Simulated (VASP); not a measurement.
# EuS (Fm-3m) in VASP: settings compared, part 2 of 2

VASP 6.6.1. The steps go on from the part before.

## (4) Single point, r2SCAN, collinear spin, ferromagnetic start (24.31 Å³/atom)

This run uses another cell than the first one, of 24.31 Å³/atom.

Contents of POSCAR:

```
EuS
1.0
    0.0000000000      2.8969871117      2.8969871117
    2.8969871117      0.0000000000      2.8969871117
    2.8969871117      2.8969871117      0.0000000000
Eu S
1 1
Direct
    0.0000000000      0.0000000000      0.0000000000
    0.5000000000      0.5000000000      0.5000000000
```

Contents of INCAR.step1:

```
PREC = Accurate ; ENCUT = 800
ISMEAR = 0 ; SIGMA = 0.05
LREAL = F ; LASPH = T
NELM = 200 ; ISPIN = 2
MAGMOM = 7.46 0 ; LMAXMIX = 6
NBANDS = 22 ; GGA = PE
ALGO = Normal ; EDIFF = 1E-5
LWAVE = T ; LCHARG = F
GGA_COMPAT = F
```

Contents of INCAR.step2:

```
PREC = Accurate ; ENCUT = 800
EDIFF = 1E-6 ; ISMEAR = 0
SIGMA = 0.05 ; LREAL = F
LASPH = T ; NELM = 200
ALGO = Normal ; ISIF = 2
LWAVE = F ; LCHARG = T
ISPIN = 2 ; MAGMOM = 7.46 0
LORBIT = 11 ; LMAXMIX = 6
METAGGA = R2SCAN ; LMIXTAU = T
LELF = T ; LVHAR = T
NBANDS = 22 ; ISTART = 1
GGA_COMPAT = F
```

Contents of KPOINTS:

```
regular mesh
0
Gamma
  10 10 10
```

Run with:

```bash
> cat potpaw_PBE.64/Eu/POTCAR potpaw_PBE.64/S/POTCAR > POTCAR
> cp INCAR.step1 INCAR
> mpirun -np 1 vasp_std > vasp.out
> cp INCAR.step2 INCAR
> mpirun -np 1 vasp_std > vasp.out
```

Wall time 12 min (1 thread of Intel Xeon Platinum 8488C (Sapphire Rapids), shared host); peak memory 0.43 GiB.

The run converged. Its results:

- Free energy: -52.6262 eV
- Pressure: 2.0 GPa
- Band gap on the k mesh: zero (filled and empty bands overlap)
- Net moment: 6.98 μB per cell
- Site moments: Eu +6.51; S -0.09 μB
- Valence electrons inside the program's atomic spheres: Eu 14.84; S 3.80

Levels at points of the mesh, in eV from the Fermi level:
Spin up:
| k point | band 11 | band 12 | band 13 | band 14 | band 15 | band 16 | band 17 | band 18 | band 19 | band 20 |
| --- | --- | --- | --- | --- | --- | --- | --- | --- | --- | --- |
| (0.00, 0.00, 0.00) | -0.28 | -0.28 | 0.13 | 0.13 | 0.13 | 1.16 | 1.16 | 1.16 | 1.75 | 2.13 |
| (0.50, 0.00, 0.00) | -0.43 | -0.31 | -0.31 | -0.27 | -0.26 | 3.47 | 3.76 | 4.13 | 4.13 | 7.34 |
| (0.50, 0.50, 0.00) | -0.34 | -0.33 | -0.33 | -0.28 | -0.06 | -0.06 | 3.40 | 4.13 | 5.25 | 5.25 |
Spin down:
| k point | band 6 | band 7 | band 8 | band 9 | band 10 | band 11 |
| --- | --- | --- | --- | --- | --- | --- |
| (0.00, 0.00, 0.00) | -2.89 | -2.89 | -2.89 | 2.03 | 2.03 | 2.03 |
| (0.50, 0.00, 0.00) | -5.62 | -4.20 | -4.20 | 3.39 | 4.69 | 5.28 |
| (0.50, 0.50, 0.00) | -3.99 | -3.22 | -3.22 | -0.21 | 4.48 | 5.11 |

Caveat: the PAW data sets were made with another functional, which shifts forces and pressure a little; spin-orbit coupling is left out, which moves the levels of the heavy elements; a cell with one magnetic atom can't hold antiferromagnetic order, which such compounds often take; semilocal functionals describe open f shells poorly, which spoils levels, moments and volumes. The state reached can hang on the start; a lower one may exist.

## (5) Single point, r2SCAN, collinear spin, ferromagnetic start (24.82 Å³/atom)

This run uses another cell than the first one, of 24.82 Å³/atom.

Contents of POSCAR:

```
EuS
1.0
    0.0000000000      2.9169669646      2.9169669646
    2.9169669646      0.0000000000      2.9169669646
    2.9169669646      2.9169669646      0.0000000000
Eu S
1 1
Direct
    0.0000000000      0.0000000000      0.0000000000
    0.5000000000      0.5000000000      0.5000000000
```

Contents of INCAR.step1:

```
SYSTEM = EuS
PREC = Accurate ; ENCUT = 800
ISMEAR = 0 ; SIGMA = 0.05
LREAL = .FALSE. ; LASPH = .TRUE.
NELM = 200 ; ISPIN = 2
MAGMOM = 7.47 0 ; LMAXMIX = 6
NBANDS = 22 ; GGA = PE
ALGO = Normal ; EDIFF = 1E-5
LWAVE = .TRUE. ; LCHARG = .FALSE.
GGA_COMPAT = .FALSE.
```

Contents of INCAR.step2:

```
SYSTEM = EuS
PREC = Accurate ; ENCUT = 800
EDIFF = 1E-6 ; ISMEAR = 0
SIGMA = 0.05 ; LREAL = .FALSE.
LASPH = .TRUE. ; NELM = 200
ALGO = Normal ; ISIF = 2
LWAVE = .FALSE. ; LCHARG = .FALSE.
ISPIN = 2 ; MAGMOM = 7.47 0
LORBIT = 11 ; LMAXMIX = 6
METAGGA = R2SCAN ; LMIXTAU = .TRUE.
NBANDS = 22 ; ISTART = 1
GGA_COMPAT = .FALSE.
```

Contents of KPOINTS:

```
regular mesh
0
G
  10 10 10
  0 0 0
```

Run with:

```bash
> cat potpaw_PBE.64/Eu/POTCAR potpaw_PBE.64/S/POTCAR > POTCAR
> cp INCAR.step1 INCAR
> mpirun -np 1 vasp_std > vasp.out
> cp INCAR.step2 INCAR
> mpirun -np 1 vasp_std > vasp.out
```

It took 13 min on 1 thread of Intel Xeon Platinum 8488C (Sapphire Rapids), shared host; peak memory 0.44 GiB.

Results (log left out):

```yaml
Free_energy: -52.6348 eV
Pressure: 0.7 GPa
Band_gap_on_the_k_mesh: zero (filled and empty bands overlap)
Net_moment: 6.99 μB per cell
Site_moments: Eu +6.52; S -0.09 μB
Valence_electrons_inside_the_program's_atomic_spheres: Eu 14.83; S 3.79
```

Levels at points of the mesh, in eV from the Fermi level:
Spin up:
| k point | band 12 | band 13 | band 14 | band 15 | band 16 | band 17 | band 18 | band 19 |
| --- | --- | --- | --- | --- | --- | --- | --- | --- |
| (0.00, 0.00, 0.00) | -0.27 | 0.11 | 0.11 | 0.11 | 1.18 | 1.18 | 1.18 | 1.63 |
| (0.50, 0.00, 0.00) | -0.30 | -0.30 | -0.26 | -0.26 | 3.41 | 3.69 | 4.07 | 4.07 |
| (0.50, 0.50, 0.00) | -0.32 | -0.32 | -0.27 | -0.07 | -0.07 | 3.37 | 4.01 | 5.16 |
Spin down:
```csv
k point,band 5,band 6,band 7,band 8,band 9,band 10,band 11,band 12
"(0.00, 0.00, 0.00)",-14.34,-2.89,-2.89,-2.89,2.05,2.05,2.05,2.35
"(0.50, 0.00, 0.00)",-13.12,-5.55,-4.15,-4.15,3.37,4.62,5.30,5.30
"(0.50, 0.50, 0.00)",-14.00,-4.00,-3.22,-3.22,-0.15,4.46,4.97,5.63
```

Caveat: the PAW data sets were made with another functional, which shifts forces and pressure a little; spin-orbit coupling is left out, which moves the levels of the heavy elements; a cell with one magnetic atom can't hold antiferromagnetic order, which such compounds often take; semilocal functionals describe open f shells poorly, which spoils levels, moments and volumes.

## (6) Summary

```csv
level,spin,cell,k mesh,cutoff (eV),gap on the mesh (eV),pressure (GPa),moment (μB)
PBE,"collinear, ferromagnetic start","a = 4.212 Å, angles 60.0°, 2 atoms",6 × 6 × 6,600,none,-2.8,6.97
r2SCAN,off,"a = 4.153 Å, angles 60.0°, 2 atoms",10 × 10 × 10,800,none,-6.6,-
r2SCAN,"collinear, ferromagnetic start","a = 4.097 Å, angles 60.0°, 2 atoms",10 × 10 × 10,800,none,2.0,6.98
r2SCAN,"collinear, ferromagnetic start","a = 4.125 Å, angles 60.0°, 2 atoms",10 × 10 × 10,800,none,0.7,6.99
```

Alike in all rows: task single point; potentials or basis VASP PAW PBE potentials, release 64 (Eu, S); smearing gaussian 0.05 eV.

Caveats: spin-orbit coupling is left out, which moves the levels of the heavy elements; semilocal functionals describe open f shells poorly, which spoils levels, moments and volumes; a cell with one magnetic atom can't hold antiferromagnetic order, which such compounds often take (at least some runs); the PAW data sets were made with another functional, which shifts forces and pressure a little (at least some runs); the cell stands under tension (at least some runs); an odd number of electrons without spin polarisation forces a metal (at least some runs); a magnetic or distorted state may lie lower (at least some runs).

Absolute energies hang on the potentials; compare differences alone.

## (7) Comparison with measurements

Step 5. A measured gap of EuS is 1.72 eV (optical; 300 K; powder; “Crystal-field mediated electronic transitions of EuS up to 35 GPa”, 2022, pmc:8786971); the calculated 0.00 eV misses it by -1.72 eV. So large a miss can be the level of theory's own, or it may mean another phase, state or a wrong row. Spin-orbit coupling on Eu is left out. The value is that of r2SCAN on a finite k mesh, which can miss the band edges, without temperature or zero-point motion. The run's magnetic order (collinear spin, ferromagnetic start) needn't be the measured crystal's.
